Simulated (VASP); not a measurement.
Input of a VASP 6.6.1 run:

INCAR

```
SYSTEM = In3GaP4
PREC     = Accurate       ! precision mode
ENCUT    = 600            ! plane-wave cutoff, eV
EDIFF    = 1E-6           ! SCF threshold, eV
ISMEAR   = 0              ! smearing method
SIGMA    = 0.1            ! smearing width, eV
LREAL    = .False.        ! projectors in reciprocal space
LASPH    = .True.         ! aspherical terms in the spheres
NELM     = 100            ! most SCF steps
ALGO     = Normal         ! electronic algorithm
ISIF     = 3              ! what is computed and relaxed
LWAVE    = .False.        ! write WAVECAR
LCHARG   = .False.        ! write CHGCAR
GGA      = PE             ! functional
IBRION   = 2              ! ionic algorithm
NSW      = 80             ! ionic steps
EDIFFG   = -0.025         ! ionic threshold
```

File KPOINTS:

```
regular mesh
0
Gamma
  2 2 2
  0 0 0
```

File POSCAR:

```
In3GaP4
1.0
    5.8392289058     -0.0109435907      0.1056533369
   -0.0109435907      5.7496617668     -0.0915838076
    0.1056533369     -0.0915838076      5.8192671716
In Ga P
3 1 4
Direct
    0.5431778630      0.0333979838      0.5133864504
    0.4986524661      0.4930927753      0.0114487923
    0.0184871271      0.5040270510      0.5231522539
   -0.0381138828      0.0042225112     -0.0023116486
    0.2155646450      0.7271882614      0.7396229376
    0.2320881120      0.2301829281      0.2740613559
    0.7566233629      0.7683183134      0.2072141433
    0.7735203067      0.2395701758      0.7334257151
```

Potentials or basis: VASP PAW PBE potentials, release 64 (In_d, Ga_d, P).

The run is started by

```sh
$ cat potpaw_PBE.64/In_d/POTCAR potpaw_PBE.64/Ga_d/POTCAR potpaw_PBE.64/P/POTCAR > POTCAR
$ mpirun -np 1 vasp_std > vasp.out
```

Question: Predict the relaxed cell.

Answer: a = 5.848 Å, b = 5.848 Å, c = 5.847 Å, α = 89.99°, β = 90.03°, γ = 90.02°.

Question: Estimate the relaxed volume.

Answer: 24.99 Å³/atom.

Question: What does it give for the band gap on the k mesh?

Answer: 0.59 eV.

Final structure:
```
In Ga P
1.0
     5.84785    0.00261    0.00019
    -0.00451    5.84789   -0.00228
    -0.00327    0.00371    5.84705
In Ga P
3 1 4
Direct
  0.50057 0.99978 0.50015
  0.49950 0.49975 0.99934
  0.99935 0.50035 0.49976
  0.00072 0.99996 0.00042
  0.23894 0.76126 0.76088
  0.23919 0.23923 0.23964
  0.76050 0.76091 0.23835
  0.76124 0.23876 0.76144
```

Caveat: the k points lie up to 0.54 Å⁻¹ apart in the final cell; semilocal functionals underestimate gaps, and a narrow one can read as zero; spin-orbit coupling is left out, which moves the levels of the heavy elements. A k mesh can miss the band edges.

Run time: a run of the PBE cell relaxation behind this (8 atoms in its input) took 21 min of wall time on one MPI rank of Intel Xeon 6975P-C (Granite Rapids). The host was shared with other jobs.
